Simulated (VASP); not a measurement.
# ZrGa2S2 (P6/mmm) in VASP: notebook

The runs below take ZrGa2S2 through single point, with PBE.

Program: VASP 6.6.1. These are calculated values, not measurements. Logs are shortened: lines on timing, memory, paths and dates and some standing lists are left out, and cuts for length are marked.

**1. The cell of the first run**

Symmetry: P6/mmm, No. 191, hexagonal system. Conventional cell: a = 4.663 Å, b = 4.663 Å, c = 5.289 Å, α = 90.00°, β = 90.00°, γ = 120.00°. Within 3.6 Å of Zr (site symmetry 6/mmm) lie 6 S at 2.69 Å. Within 3.5 Å of Ga (site symmetry -6m2) lie 2 S at 2.64 Å and 3 Ga at 2.69 Å. S (site symmetry -6m2) has 2 Ga at 2.64 Å and 3 Zr at 2.69 Å and 3 S at 2.69 Å within 3.5 Å.

The cell was generated, and may not be a known phase.

**2. Single point, PBE**

INCAR

```
ALGO = Normal
EDIFF = 1E-7
ENCUT = 520
GGA = PE
ISIF = 2
ISMEAR = 0
LASPH = True
LCHARG = True
LELF = True
LREAL = False
LVHAR = True
LWAVE = False
NBANDS = 33
NELM = 100
PREC = Accurate
SIGMA = 0.1
```

KPOINTS

```
k-points
0
Gamma
  6 6 4
```

POSCAR

```
ZrGa2S2
1.0
    4.6632252349      0.0000000000      0.0000000000
   -2.3316126174      4.0384715170      0.0000000000
    0.0000000000      0.0000000000      5.2894639647
Zr Ga S
1 2 2
Direct
    0.0000000000      0.0000000000      0.0000000000
    0.3333333333      0.6666666667      0.5000000000
    0.6666666667      0.3333333333      0.5000000000
    0.3333333333      0.6666666667      0.0000000000
    0.6666666667      0.3333333333      0.0000000000
```

Potentials or basis: VASP PAW PBE potentials, release 64 (Zr_sv, Ga_d, S).

On the command line:

```
> cat potpaw_PBE.64/Zr_sv/POTCAR potpaw_PBE.64/Ga_d/POTCAR potpaw_PBE.64/S/POTCAR > POTCAR
> mpirun -np 1 vasp_std > vasp.out
```

OUTCAR:

```text
EDIFF = 1E-7
   ENCUT = 520
   GGA = PE
   ISIF = 2
   ISMEAR = 0
   LASPH = True
   LREAL = False
   NELM = 100
   PREC = Accurate

 ion  position               nearest neighbor table
   1  0.000  0.000  0.000-   4 2.69   5 2.69   4 2.69   5 2.69   5 2.69   4 2.69
   2  0.333  0.667  0.500-   4 2.64   4 2.64   3 2.69   3 2.69   3 2.69
   3  0.667  0.333  0.500-   5 2.64   5 2.64   2 2.69   2 2.69   2 2.69
   4  0.333  0.667  0.000-   2 2.64   2 2.64   1 2.69   5 2.69   5 2.69   1 2.69   1 2.69   5 2.69

   5  0.667  0.333  0.000-   3 2.64   3 2.64   1 2.69   4 2.69   4 2.69   1 2.69   1 2.69   4 2.69

  LATTYP: Found a hexagonal cell.
 ALAT       =     4.6632252349
 C/A-ratio  =     1.1342930479

  Lattice vectors:

 A1 = (   4.6632252349,   0.0000000000,   0.0000000000)
 A2 = (  -2.3316126174,   4.0384715170,   0.0000000000)
 A3 = (   0.0000000000,   0.0000000000,   5.2894639647)

Analysis of symmetry for initial positions (statically):
=====================================================================
 Subroutine PRICEL returns:
 Original cell was already a primitive cell.

 Routine SETGRP: Setting up the symmetry group for a
 hexagonal supercell.

 Subroutine GETGRP returns: Found 24 space group operations
 (whereof 24 operations were pure point group operations)
 out of a pool of 24 trial point group operations.

The static configuration has the point symmetry D_6h.

Analysis of symmetry for dynamics (positions and initial velocities):
=====================================================================
 Subroutine PRICEL returns:
 Original cell was already a primitive cell.

 Routine SETGRP: Setting up the symmetry group for a
 hexagonal supercell.

 Subroutine GETGRP returns: Found 24 space group operations
 (whereof 24 operations were pure point group operations)
 out of a pool of 24 trial point group operations.

The dynamic configuration has the point symmetry D_6h.

 Subroutine INISYM returns: Found 24 space group operations
 (whereof 24 operations are pure point group operations),
 and found     1 'primitive' translations

----------------------------------------------------------------------------------------

                                     Primitive cell

  volume of cell :      99.6128

  direct lattice vectors                    reciprocal lattice vectors
     4.663225235  0.000000000  0.000000000     0.214443856  0.123809218  0.000000000
    -2.331612617  4.038471517  0.000000000     0.000000000  0.247618436  0.000000000
     0.000000000  0.000000000  5.289463965     0.000000000  0.000000000  0.189055074

  length of vectors
     4.663225235  4.663225235  5.289463965     0.247618436  0.247618436  0.189055074

  position of ions in fractional coordinates (direct lattice)
     0.000000000  0.000000000  0.000000000
     0.333333333  0.666666667  0.500000000
     0.666666667  0.333333333  0.500000000
     0.333333333  0.666666667  0.000000000
     0.666666667  0.333333333  0.000000000

  ion indices of the primitive-cell ions
   primitive index   ion index
                 1           1
                 2           2
                 3           3
                 4           4
                 5           5

----------------------------------------------------------------------------------------

 KPOINTS: k-points

Automatic generation of k-mesh.
 Grid dimensions read from file:
 generate k-points for:    6    6    4

 Generating k-lattice:

  Cartesian coordinates                     Fractional coordinates (reciprocal lattice)
     0.035740643  0.020634870  0.000000000     0.166666667  0.000000000  0.000000000
     0.000000000  0.041269739  0.000000000     0.000000000  0.166666667  0.000000000
     0.000000000  0.000000000  0.047263768     0.000000000  0.000000000  0.250000000

  Length of vectors
     0.041269739  0.041269739  0.047263768

  Shift w.r.t. Gamma in fractional coordinates (k-lattice)
     0.000000000  0.000000000  0.000000000

 Subroutine IBZKPT returns following result:
 ===========================================

 Found     21 irreducible k-points:

 Following reciprocal coordinates:
            Coordinates               Weight
  0.000000  0.000000  0.000000      1.000000
  0.166667  0.000000  0.000000      6.000000
  0.333333  0.000000  0.000000      6.000000
  0.500000  0.000000  0.000000      3.000000
  0.166667  0.166667  0.000000      6.000000
  0.333333  0.166667  0.000000     12.000000
[... 13 lines left out ...]
  0.333333  0.166667  0.500000     12.000000
  0.333333  0.333333  0.500000      2.000000
   k-points           NKPTS =     21   k-points in BZ     NKDIM =     21   number of bands    NBANDS=     33
   number of dos      NEDOS =    301   number of ions     NIONS =      5
   total plane-waves  NPLWV =  51840
   dimension x,y,z NGX =    36 NGY =   36 NGZ =   40
   dimension x,y,z NGXF=    72 NGYF=   72 NGZF=   80
   ions per type =               1   2   2
   NGX,Y,Z   is equivalent  to a cutoff of  12.83, 12.83, 12.57 a.u.
   NGXF,Y,Z  is equivalent  to a cutoff of  25.67, 25.67, 25.14 a.u.
 SYSTEM =  unknown system
   PREC   = accura    normal or accurate (medium, high low for compatibility)
   ISTART =      0    job   : 0-new  1-cont  2-samecut
   ICHARG =      2    charge: 1-file 2-atom 10-const
   ISPIN  =      1    spin polarized calculation?
   LNONCOLLINEAR =      F non collinear calculations
   LSORBIT =      F    spin-orbit coupling
   LASPH  =      T    aspherical Exc in radial PAW
   ENCUT  =  520.0 eV  38.22 Ry    6.18 a.u.   8.67  8.67  9.83*2*pi/ulx,y,z
   NELM   =    100;   NELMIN=  2; NELMDL= -5     # of ELM steps
   EDIFF  = 0.1E-06   stopping-criterion for ELM
   LREAL  =      F    real-space projection
   EDIFFG = 0.1E-05   stopping-criterion for IOM
   NSW    =      0    number of steps for IOM
   IBRION =     -1    ionic relax: 0-MD 1-quasi-New 2-CG
   NFREE  =      0    steps in history (QN), initial steepest desc. (CG)
   ISIF   =      2    stress and relaxation
   ISYM   =      2    0-nonsym 1-usesym 2-fastsym
   POTIM  = 0.5000    time-step for ionic-motion
   TEBEG  =    0.0;   TEEND  =   0.0 temperature during run
   PSTRESS=    0.0 pullay stress
   NELECT =      50.0000    total number of electrons
   NUPDOWN=      -1.0000    fix difference up-down
   EMIN   =  10.00;   EMAX   =-10.00  energy-range for DOS
   EFERMI =   0.00;   METHOD = LEGACY
   ISMEAR =     0;   SIGMA  =   0.10  broadening in eV -4-tet -1-fermi 0-gaus
   EFERMI_NEDOS =   21; number of points for ismear=-14 and -15
   IALGO  =     38    algorithm
   IMIX   =      4    mixing-type and parameters
     AMIX     =   0.40;   BMIX     =  1.00
     AMIX_MAG =   1.60;   BMIX_MAG =  1.00
  volume/ion in A,a.u.               =      19.92       134.44
  Fermi-wavevector in a.u.,A,eV,Ry     =   1.301047  2.458623 23.030915  1.692724
  Thomas-Fermi vector in A             =   2.432207
   LORBIT       =      0    0 simple, 1 ext, 2 COOP (PROOUT), +10 PAW based schemes
   GGA     = PE    functional components
   LHFCALC =     F    Hartree Fock is set to
   AEXX    =    0.0000 exact exchange contribution
   IVDW    =     0    specifies the selected vdW correction
   LEPSILON=     F    determine dielectric tensor
   LRPA    =     F    only Hartree local field effects (RPA)
 non-spin polarized calculation
 Gauss-broadening in eV      SIGMA  =   0.10
  energy-cutoff  :      520.00
  volume of cell :       99.61
 maximum number of plane-waves:      2720
 NGX is ok and might be reduce to    36

 number of electron      50.0000012 magnetization

 Free energy of the ion-electron system (eV)
  ---------------------------------------------------
  ext. energy  EPLUGINS =         0.00000000
  ---------------------------------------------------
  free energy    TOTEN  =       -24.41551003 eV

  energy without entropy =      -24.40746808  energy(sigma->0) =      -24.41148905

 E-fermi :   6.5544     XC(G=0): -10.5203

 val. band max:        6.5308194624   @ k =   0.3333   0.0000   0.0000
 cond. band min:       6.5655792220   @ k =   0.5000   0.0000   0.0000
 fundamental gap:      0.0347597596
 Fermi energy:         6.5543719218

 k-point     1 :       0.0000    0.0000    0.0000
  band No.  band energies     occupation
      1     -43.4522      2.00000
      2     -21.6829      2.00000
      3     -21.3315      2.00000
      4     -21.3315      2.00000
      5      -8.7747      2.00000
      6      -8.2280      2.00000
[... 25 lines left out ...]
     32      10.9204      0.00000
     33      10.9881      0.00000

 k-point     2 :       0.1667    0.0000    0.0000
  band No.  band energies     occupation
      1     -43.4520      2.00000
      2     -21.6824      2.00000
      3     -21.3421      2.00000
      4     -21.3335      2.00000
      5      -8.6596      2.00000
      6      -8.2471      2.00000
[... 25 lines left out ...]
     32      11.5730      0.00000
     33      11.6740      0.00000

 k-point     3 :       0.3333    0.0000    0.0000
  band No.  band energies     occupation
      1     -43.4516      2.00000
      2     -21.6813      2.00000
      3     -21.3631      2.00000
      4     -21.3374      2.00000
      5      -8.4725      2.00000
      6      -8.3014      2.00000
[... 25 lines left out ...]
     32      11.2468      0.00000
     33      12.4344      0.00000

 k-point     4 :       0.5000    0.0000    0.0000
  band No.  band energies     occupation
      1     -43.4514      2.00000
      2     -21.6808      2.00000
      3     -21.3735      2.00000
      4     -21.3393      2.00000
      5      -8.3879      2.00000
      6      -8.3394      2.00000
[... 565 lines left out ...]
     32      10.7047      0.00000
     33      10.8956      0.00000

 k-point    20 :       0.3333    0.1667    0.5000
  band No.  band energies     occupation
      1     -43.4514      2.00000
      2     -21.6821      2.00000
      3     -21.3675      2.00000
      4     -21.3450      2.00000
      5      -8.3286      2.00000
      6      -8.2866      2.00000
[... 25 lines left out ...]
     32      10.2198      0.00000
     33      10.4762      0.00000

 k-point    21 :       0.3333    0.3333    0.5000
  band No.  band energies     occupation
      1     -43.4513      2.00000
      2     -21.6818      2.00000
      3     -21.3593      2.00000
      4     -21.3593      2.00000
      5      -8.3417      2.00000
      6      -8.2824      2.00000
[... 25 lines left out ...]
     32       9.2904      0.00000
     33      10.2034      0.00000

------------------------ aborting loop because EDIFF is reached ----------------------------------------

  FORCE on cell =-STRESS in cart. coord.  units (eV):
  Direction    XX          YY          ZZ          XY          YZ          ZX
  --------------------------------------------------------------------------------------
  -------------------------------------------------------------------------------------
  Total        0.0589835      0.0589835      0.0687046      0.0000000      0.0000000     -0.0000000
  in kB        0.9486943      0.9486943      1.1050484      0.0000000      0.0000000     -0.0000000
  external PRESSURE =       1.0008123 kB  Pullay stress =       0.0000000 kB

 VOLUME and BASIS-vectors are now :
 -----------------------------------------------------------------------------
  energy-cutoff  :      520.00
  volume of cell :       99.61
      direct lattice vectors                 reciprocal lattice vectors
     4.663225235  0.000000000  0.000000000     0.214443856  0.123809218  0.000000000
    -2.331612617  4.038471517  0.000000000     0.000000000  0.247618436  0.000000000
     0.000000000  0.000000000  5.289463965     0.000000000  0.000000000  0.189055074

 POSITION                                       TOTAL-FORCE (eV/Angst)
 -----------------------------------------------------------------------------------
      0.00000      0.00000      0.00000        -0.000000      0.000000     -0.000000
     -0.00000      2.69231      2.64473        -0.000000      0.000000      0.000000
      2.33161      1.34616      2.64473         0.000000      0.000000     -0.000000
     -0.00000      2.69231      0.00000        -0.000000      0.000000     -0.000000
      2.33161      1.34616      0.00000        -0.000000      0.000000      0.000000
 -----------------------------------------------------------------------------------
    total drift:                                0.000000      0.000000     -0.000000

  FREE ENERGIE OF THE ION-ELECTRON SYSTEM (eV)
  ---------------------------------------------------
  free  energy   TOTEN  =       -24.4155100289 eV

  energy  without entropy=      -24.4074680809  energy(sigma->0) =      -24.41148905
```

Run time: 34 s. Hardware: 1 thread of Intel Xeon 6975P-C (Granite Rapids), shared host; peak memory 0.25 GiB.

Results:

| Property | Result |
| --- | --- |
| Free energy | -24.4155 eV |
| Pressure | 0.1 GPa |
| Band gap on the k mesh | zero (bands 25 and 26 overlap by 1.40 eV) |

Levels at points of the mesh, in eV from the Fermi level:
```csv
k point,band 21,band 22,band 23,band 24,band 25,band 26,band 27,band 28,band 29,band 30
"(0.00, 0.00, 0.00)",-2.46,-1.38,-1.38,0.14,0.46,0.46,0.95,1.00,1.00,4.13
"(0.50, 0.00, 0.00)",-4.39,-3.96,-2.15,-0.86,-0.23,-0.15,0.01,1.59,2.00,3.68
"(0.00, 0.00, 0.50)",-1.76,-1.22,-1.22,-0.84,-0.04,-0.04,0.10,0.10,3.10,3.29
"(0.50, 0.00, 0.50)",-2.11,-1.90,-1.17,-1.09,-0.81,0.43,1.54,1.65,1.88,1.92
```

(Continued in part 2 of 2.)

The gap in the log of VASP goes by the Fermi energy; the results here count the filled bands.